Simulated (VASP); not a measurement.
Set up this calculation in VASP 6.6.1, as the native input.

- Task: single point
- Functional: PBE
- Potentials or basis: VASP PAW PBE potentials, release 64 (Y_sv, Si, O)
- Cutoff: 520 eV
- k mesh: 12 × 12 × 8
- Occupations: gaussian, width 0.1 eV
- Spin: no spin polarisation
- Dipole correction: no
- Further INCAR settings: ALGO = Normal; EDIFF = 1e-06; NBANDS = 29

The structure of Y2Si3O lies in POSCAR:

```
Y2Si3O
1.0
    4.9805991591      0.0000000000      0.0000000000
   -2.4902995795      4.3133253978      0.0000000000
    0.0000000000      0.0000000000      5.2624398981
Y Si O
2 3 1
Direct
    0.3333333333      0.6666666667      0.0000000000
    0.6666666667      0.3333333333      0.0000000000
    0.5000000000      0.0000000000      0.5000000000
    0.0000000000      0.5000000000      0.5000000000
    0.5000000000      0.5000000000      0.5000000000
    0.0000000000      0.0000000000      0.0000000000
```

The cell was generated, and may not be a known phase.

One way to write it, as run:

INCAR

```
SYSTEM = Y2Si3O
  ALGO = Normal
  EDIFF = 1E-6
  ENCUT = 520
  GGA = PE
  ISIF = 2
  ISMEAR = 0
  LASPH = .True.
  LCHARG = .False.
  LREAL = .False.
  LWAVE = .False.
  NBANDS = 29
  NELM = 60
  PREC = Accurate
  SIGMA = 0.1
```

KPOINTS

```
k-points
0
Gamma
  12 12 8
  0 0 0
```

Potentials or basis: VASP PAW PBE potentials, release 64 (Y_sv, Si, O).

Command:

```sh
$ cat potpaw_PBE.64/Y_sv/POTCAR potpaw_PBE.64/Si/POTCAR potpaw_PBE.64/O/POTCAR > POTCAR
$ mpirun -np 1 vasp_std > vasp.out
```

Results of the run:

- Pressure: 0.0 GPa
- Band gap on the k mesh: zero (bands 20 and 21 overlap by 1.43 eV)

Run time: 6.1 min on 1 thread of AMD EPYC 7R13 Processor (Zen 3) (shared host), peak memory 0.43 GiB.
